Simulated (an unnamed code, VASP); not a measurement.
## ZnInO in VASP and in the unnamed code

Contents of INCAR:

```
SYSTEM = ZnInO
  ALGO = Normal
  EDIFF = 1E-7
  ENCUT = 520
  GGA = PE
  ISIF = 2
  ISMEAR = 0
  LASPH = .TRUE.
  LCHARG = .TRUE.
  LELF = .TRUE.
  LREAL = .FALSE.
  LVHAR = .TRUE.
  LWAVE = .FALSE.
  NBANDS = 40
  NELM = 100
  PREC = Accurate
  SIGMA = 0.1
```

File KPOINTS:

```
k-points
0
G
  4 4 4
  0 0 0
```

POSCAR

```
ZnInO
1.0
    3.8698227700      0.0000000000      0.0000000000
    0.0000000000      3.8698227700      0.0000000000
    0.0000000000      0.0000000000      7.3385141200
Zn In O
2 2 2
Direct
    0.0000000000      0.0000000000      0.0000000000
    0.5000000000      0.5000000000      0.0000000000
    0.0000000000      0.5000000000      0.3480840600
    0.5000000000      0.0000000000      0.6519159400
    0.0000000000      0.5000000000      0.7586429100
    0.5000000000      0.0000000000      0.2413570900
```

Input for the unnamed code:

```yaml
crystal:
  lattice:
    - [3.86982277, 0.0, 0.0]
    - [0.0, 3.86982277, 0.0]
    - [0.0, 0.0, 7.33851412]
  atoms:
    - { symbol: Zn, position: [0.0, 0.0, 0.0] }
    - { symbol: Zn, position: [0.5, 0.5, 0.0] }
    - { symbol: In, position: [0.0, 0.5, 0.34808406] }
    - { symbol: In, position: [0.5, 0.0, 0.65191594] }
    - { symbol: O, position: [0.0, 0.5, 0.75864291] }
    - { symbol: O, position: [0.5, 0.0, 0.24135709] }
basis:
  ecutwfc: 420
kpoints:
  mp_grid: { grid: [4, 4, 4] }
hamiltonian:
  xc: pbe
scf:
  occupations: { method: gaussian, width: 0.1 }
  lower_state_search: "off"
output:
  forces: true
  stress: true
  eigenvalues: true
```

Change from the starting cell: species swapped into the ErTiSi type (P4/nmm, No. 129).

Alike in both runs: task single point; functional PBE; k mesh 4 × 4 × 4; occupations gaussian, width 0.1 eV; no spin polarisation.

|  | VASP | unnamed code |
| --- | --- | --- |
| version | VASP 6.6.1 | unnamed code |
| potentials or method | VASP PAW PBE potentials, release 64 (Zn, In_d, O) | scalar-relativistic, plane waves, PAW |
| plane-wave cutoff (eV) | 520 | 420 |
| valence electrons in the cell | 62 | 62 |

The unnamed code gave:

| Property | Result |
| --- | --- |
| gap on the k mesh at the Fermi level (eV) | none |
| pressure (GPa) | -6.2 |
| traceless stress, the component that is largest in VASP (GPa) | 0.42 |
| rms of the force components (eV/Å) | 0.319 |

Question: Which values does VASP return?

Answer: gap on the k mesh at the Fermi level (eV): none; pressure (GPa): -6.2; traceless stress, the component that is largest in VASP (GPa): 0.41; rms of the force components (eV/Å): 0.316.

Atom by atom the forces differ by 0.003 eV/Å (rms over components). A gap of «none» marks a metal or a gap that the smearing closes. The functional is the same, so the differences come from potentials, cutoffs and numerics.

The k mesh is coarse, so the values compare programs but aren't converged.

How long it took:

|  | VASP | unnamed code |
| --- | --- | --- |
| wall time | not given | 8.2 s |
| run on | 1 core | 1 thread |
| processor | AMD EPYC 9R45 (Zen 5) | Intel Xeon at 2.5 GHz (Skylake/Cascade Lake) |
| launch command | `mpirun -np 1 vasp_std > vasp.out` | `dft run input.yaml --threads 1 --pin off --max-ram 2560MiB --backend cpu --events-out ev --progress --plain --runs-dir out` |

Each run was timed once on a shared host, so it is rough. A run may also have computed things that aren't shown. The unnamed code was a development build.
